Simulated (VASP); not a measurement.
Wanted: the native input for a VASP 6.6.1 run.

- Task: single point
- Functional: LDA
- Potentials or basis: VASP PAW LDA potentials, release 64 (Ir)
- Cutoff: 500 eV
- k mesh: 15 × 15 × 15
- Occupations: fermi-dirac, width 0.1 eV
- Spin: non-collinear spin, zero start, spin-orbit coupling
- Starting moments: [[0.0, 0.0, 0.0]] μB
- Dipole correction: no
- Further INCAR settings: ALGO = Normal; EDIFF = 1e-06; NBANDS = 20

The structure of Ir lies in POSCAR:

```
Ir
1.0
    0.0000000000      1.9585450000      1.9585450000
    1.9585450000      0.0000000000      1.9585450000
    1.9585450000      1.9585450000      0.0000000000
Ir
1
Direct
    0.0000000000      0.0000000000      0.0000000000
```

The input as run:

INCAR

```
SYSTEM = Ir
PREC = Accurate
ENCUT = 500
EDIFF = 1E-6
ISMEAR = -1
SIGMA = 0.1
LREAL = .FALSE.
LASPH = .TRUE.
NELM = 200
ALGO = Normal
ISIF = 2
LWAVE = .FALSE.
LCHARG = .FALSE.
MAGMOM = 0 0 0
LORBIT = 11
LSORBIT = .TRUE.
GGA_COMPAT = .FALSE.
LORBMOM = .TRUE.
LMAXMIX = 4
GGA = CA
NBANDS = 20
```

KPOINTS

```
regular mesh
0
G
  15 15 15
  0 0 0
```

Potentials or basis: VASP PAW LDA potentials, release 64 (Ir).

The run is started by

```sh
$ cat potpaw_LDA.64/Ir/POTCAR > POTCAR
$ mpirun -np 1 vasp_ncl > vasp.out
```

Results of the run:

The pressure is -23.9 GPa, the net moment is 0.00 μB per cell and the valence electrons inside the program's atomic spheres are Ir 8.22.

Caveat: the cell stands under tension.

It took 48 s on 1 thread of Intel Xeon 8481C (shared host), peak memory 0.18 GiB.
